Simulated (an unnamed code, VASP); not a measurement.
Two plane-wave programs on Se

Contents of INCAR:

```
SYSTEM = Se
ALGO = Normal
EDIFF = 1E-6
EDIFFG = -0.005
ENCUT = 600
GGA = PE
IBRION = 2
ISIF = 3
ISMEAR = -1
LASPH = .True.
LCHARG = .False.
LREAL = .False.
LWAVE = .False.
NELM = 100
NSW = 100
PREC = Accurate
SIGMA = 0.03
```

Contents of KPOINTS:

```
k-points
0
Gamma
  19 19 10
  0 0 0
```

POSCAR

```
Se
1.0
    2.5123336524      0.0000000000      0.0000000000
   -1.2561668262      2.1757447658      0.0000000000
    0.0000000000      0.0000000000      4.0699805169
Se
2
Direct
    0.3333333333      0.6666666667      0.2500000000
    0.6666666667      0.3333333333      0.7500000000
```

Input for the unnamed code:

```yaml
crystal:
  lattice:
    - [2.5123336524, 0.0, 0.0]
    - [-1.2561668262, 2.1757447658, 0.0]
    - [0.0, 0.0, 4.0699805169]
  atoms:
    - { symbol: Se, position: [0.3333333333, 0.6666666667, 0.25] }
    - { symbol: Se, position: [0.6666666667, 0.3333333333, 0.75] }
kpoints:
  mp_grid: { grid: [19, 19, 10] }
scf:
  occupations: { method: fermi_dirac, width: 0.03 }
hamiltonian:
  xc: pbe
  pseudopotentials: { kind: paw, paw: { folder: soft_1 } }
output:
  forces: true
  stress: true
relax:
  f_tol: 0.005
  max_steps: 80
  cell: {}
```

Alike in both runs: task relaxation of cell and atoms; functional PBE; k mesh 19 × 19 × 10; occupations fermi-dirac, width 0.03 eV; no spin polarisation.

|  | VASP | unnamed code |
| --- | --- | --- |
| version | VASP 6.6.1 | unnamed code |
| potentials or method | VASP PAW PBE potentials, release 64 (Se) | PAW with the unnamed code's earlier generated frozen-core files (soft_1), scalar-relativistic |
| plane-wave cutoff (eV) | 600 | 420 |
| valence electrons in the cell | 12 | 32 |

|  | VASP | unnamed code | unnamed code less VASP |
| --- | --- | --- | --- |
| relaxed volume (Å³/atom) | 22.42 | 22.39 | -0.025 |
| relaxed cell length with the largest relative difference (Å) | 3.685 | 3.683 | -0.0024 |

VASP's potentials hold 12 valence electrons a cell and the unnamed code's 32, so a difference there can come from the potentials and not from the codes.

Noted on VASP's run: the volume moved by over 15 %.

How long it took:

|  | unnamed code | VASP |
| --- | --- | --- |
| wall time | 117 s | not given |
| run on | 1 thread | 1 core |
| processor | Arm Neoverse V2 | AMD EPYC 7R13 (Zen 3) |
| launch command | `dft run input.yaml --threads 1 --pin off --max-ram 2048MiB --backend cpu --events-out ev --progress --plain --runs-dir out` | `mpirun -np 1 vasp_std > vasp.out` |

Each time is that of a single run on a shared host, so it is rough. The unnamed code's time covers its whole relaxation, of 20 steps. The unnamed code was a development build.
